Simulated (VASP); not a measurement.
Here is a VASP 6.6.1 calculation.

The input INCAR:

```
SYSTEM = Ni
ALGO = Normal
EDIFF = 1E-7
ENCUT = 520
GGA = PE
ISIF = 2
ISMEAR = 0
ISPIN = 2
LASPH = .True.
LCHARG = .False.
LMAXMIX = 4
LORBIT = 11
LREAL = .False.
LWAVE = .False.
MAGMOM = 0.75
NBANDS = 15
NELM = 150
PREC = Accurate
SIGMA = 0.1
```

File KPOINTS:

```
k-points
0
Gamma
  20 20 20
  0 0 0
```

Contents of POSCAR:

```
Ni
1.0
    0.0000000000      1.7047932038      1.7047932038
    1.7047932038      0.0000000000      1.7047932038
    1.7047932038      1.7047932038      0.0000000000
Ni
1
Direct
    0.0000000000      0.0000000000      0.0000000000
```

Potentials or basis: VASP PAW PBE potentials, release 64 (Ni).

Launch:

```console
$ cat potpaw_PBE.64/Ni/POTCAR > POTCAR
$ mpirun -np 1 vasp_std > vasp.out
```

Q: Predict the net moment.

A: 0.61 μB per cell.

Q: What does it give for the site moments?

A: Ni +0.62 μB.

Q: Estimate the pressure.

A: 23.3 GPa.

Caveat: the cell stands under pressure.

Time and hardware: the PBE single point behind this took 66 s on one MPI rank of AMD EPYC 7R13 (Zen 3). The host was shared with other jobs.
